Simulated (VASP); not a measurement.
A run of VASP 6.6.1:

File INCAR:

```
ALGO = Normal
DIPOL = 0.5 0.5 0.381
EDIFF = 1E-6
ENCUT = 400
GGA = PS
GGA_COMPAT = F
IDIPOL = 3
ISIF = 2
ISMEAR = 1
IVDW = 12
LASPH = T
LCHARG = T
LDIPOL = T
LELF = T
LREAL = F
LVACPOTAV = T
LVHAR = T
LWAVE = F
NBANDS = 24
NELM = 120
NELMDL = -8
PREC = Accurate
SIGMA = 0.1
```

The input KPOINTS:

```
k-points
0
Gamma
  12 12 1
```

File POSCAR:

```
Sc
1.0
    3.1238468293      0.0000000000      0.0000000000
   -1.5619234146      2.7053307117      0.0000000000
    0.0000000000      0.0000000000     25.0476862198
Sc
3
Direct
    0.3333333333      0.6666666667      0.2794669311
    0.6666666667      0.3333333333      0.3798516228
    0.3333333333      0.6666666667      0.4841879637
```

Potentials or basis: VASP PAW PBE potentials, release 64 (Sc_sv).

The run is started by

```console
$ cat potpaw_PBE.64/Sc_sv/POTCAR > POTCAR
$ mpirun -np 1 vasp_std > vasp.out
```

Hardware: 1 thread of Intel Xeon 8481C, on a shared host.

**Question.** How long does it take, and how much memory?

**Answer.** It took 2.8 min on 1 thread of Intel Xeon 8481C, with other jobs on the host, peak memory 0.27 GiB. Counts: scf iterations 30, k points 19.
